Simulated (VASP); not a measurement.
Si: single point with LDA

Si:

```
CELL_PARAMETERS angstrom
4.88800 0.00000 0.00000
-2.44400 4.23313 0.00000
0.00000 0.00000 8.30400
ATOMIC_POSITIONS crystal
Si 0.16667 0.33333 0.12500
Si 0.33333 0.16667 0.37500
Si 0.16667 0.33333 0.62500
Si 0.33333 0.16667 0.87500
Si 0.16667 0.83333 0.12500
Si 0.33333 0.66667 0.37500
Si 0.16667 0.83333 0.62500
Si 0.33333 0.66667 0.87500
Si 0.66667 0.33333 0.12500
Si 0.83333 0.16667 0.37500
Si 0.66667 0.33333 0.62500
Si 0.83333 0.16667 0.87500
Si 0.66667 0.83333 0.12500
Si 0.83333 0.66667 0.37500
Si 0.66667 0.83333 0.62500
Si 0.83333 0.66667 0.87500
```

This isn't the form of Si at room conditions, which is diamond.

```json
{"Program": "VASP 6.6.1", "Task": "single point", "Functional": "LDA", "Potentials or basis": "VASP PAW LDA potentials, release 64 (Si)", "Cutoff": "500 eV", "k mesh": "3 × 3 × 2", "Occupations": "methfessel-paxton, width 0.05 eV", "Spin": "no spin polarisation", "Dipole correction": "no", "Further INCAR settings": "ALGO = Normal; EDIFF = 1e-06; NBANDS = 46"}
```

* Pressure: 40.7 GPa
* Band gap on the k mesh: zero (bands 32 and 33 overlap by 3.55 eV)

Stress tensor (GPa, compression positive):
```
41.32  0.00  0.00
 0.00 41.32  0.00
 0.00  0.00 39.54
```

Levels at points of the mesh, in eV from the Fermi level:
| k point | band 28 | band 29 | band 30 | band 31 | band 32 | band 33 |
| --- | --- | --- | --- | --- | --- | --- |
| (0.00, 0.00, 0.00) | -2.57 | -2.57 | -1.58 | -1.58 | -1.58 | -1.56 |
| (0.00, 0.00, 0.50) | -5.49 | -5.35 | -5.35 | 2.00 | 2.00 | 2.00 |

It took 73 s on 1 thread of Intel Xeon 8259CL (shared host), peak memory 0.22 GiB.

Caveat: the k points lie up to 0.49 Å⁻¹ apart, too coarse for converged energies and pressures of a metal.
